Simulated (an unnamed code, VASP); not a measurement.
## Ti3Al2 in VASP and in the unnamed code

```
Ti Al
1.0
     6.47956    0.00000    0.00000
     0.00000    6.47956    0.00000
     0.00000    0.00000    3.91405
Ti Al
6 4
Direct
  0.00000 0.00000 0.00000
  0.50000 0.50000 0.50000
  0.89855 0.30091 0.50000
  0.10145 0.69909 0.50000
  0.69909 0.89855 0.50000
  0.30091 0.10145 0.50000
  0.79976 0.60173 0.00000
  0.20024 0.39827 0.00000
  0.60173 0.20024 0.00000
  0.39827 0.79976 0.00000
```

Alike in both runs: functional PBE; k mesh 6 × 6 × 8; occupations gaussian, width 0.1 eV; no spin polarisation.

The unnamed code relaxed the structure, and its values are those at the end. VASP's run is a single point on that final structure, the one shown.

|  | VASP | unnamed code |
| --- | --- | --- |
| version | VASP 6.6.1 | unnamed code |
| potentials or method | VASP PAW PBE potentials, release 64 (Ti_sv, Al) | scalar-relativistic, plane waves, PAW |
| plane-wave cutoff (eV) | 520 | 420 |
| valence electrons in the cell | 84 | 84 |

VASP gave:

```
gap on the k mesh at the Fermi level (eV) : none
pressure (GPa)                            : -0.1
rms of the force components (eV/Å)        : 0.003
```

Task: Estimate the unnamed code's values.

Result: gap on the k mesh at the Fermi level (eV): none; pressure (GPa): 0.0; rms of the force components (eV/Å): 0.001.

A gap of «none» marks a metal or a gap that the smearing closes. The functional is the same, so the differences come from potentials, cutoffs and numerics.

How long it took:

- unnamed code: 292 s of wall time on 1 thread of an Intel Xeon at 2.5 GHz (Skylake/Cascade Lake), started by `dft run input.yaml --threads 1 --pin off --max-ram 2560MiB --backend cpu --events-out ev --progress --plain --runs-dir out`.

Each run was timed once on a host shared with other jobs, which can slow it. The unnamed code's time covers its whole relaxation, of 4 steps. The unnamed code was a development build.
